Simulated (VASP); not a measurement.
Here is a VASP 6.6.1 calculation.

File INCAR:

```
  PREC = Accurate
  ENCUT = 600
  EDIFF = 1E-7
  ISMEAR = 0
  SIGMA = 0.1
  LREAL = False
  LASPH = True
  NELM = 150
  ALGO = Normal
  ISIF = 3
  LWAVE = False
  LCHARG = False
  ISPIN = 2
  MAGMOM = 1 0
  LORBIT = 11
  LMAXMIX = 4
  LDAU = True
  LDAUTYPE = 2
  LDAUL = 2 -1
  LDAUU = 6.2 0
  LDAUJ = 0 0
  LDAUPRINT = 1
  GGA = PE
  IBRION = 2
  NSW = 80
  EDIFFG = -0.01
```

File KPOINTS:

```
regular mesh
0
Gamma
  12 12 12
```

POSCAR

```
WS
1.0
    0.0000000000      2.9747375280      2.9747375280
    2.9747375280      0.0000000000      2.9747375280
    2.9747375280      2.9747375280      0.0000000000
W S
1 1
Direct
    0.0000000000      0.0000000000      0.0000000000
    0.2500000000      0.2500000000      0.2500000000
```

Potentials or basis: VASP PAW PBE potentials, release 64 (W_sv, S).

Launch:

```console
$ cat potpaw_PBE.64/W_sv/POTCAR potpaw_PBE.64/S/POTCAR > POTCAR
$ mpirun -np 1 vasp_std > vasp.out
```

(1) Predict the net moment.

(2) What does it give for the relaxed cell?

Results:

(1) -1.60 μB per cell.

(2) a = 3.901 Å, b = 3.901 Å, c = 3.901 Å, α = 60.00°, β = 60.00°, γ = 60.00°.

Time and hardware: the PBE+U cell relaxation behind this (2 atoms in its input) took 45 min (wall time) on one MPI rank of Intel Xeon Platinum 8488C (Sapphire Rapids). The host was shared with other jobs.
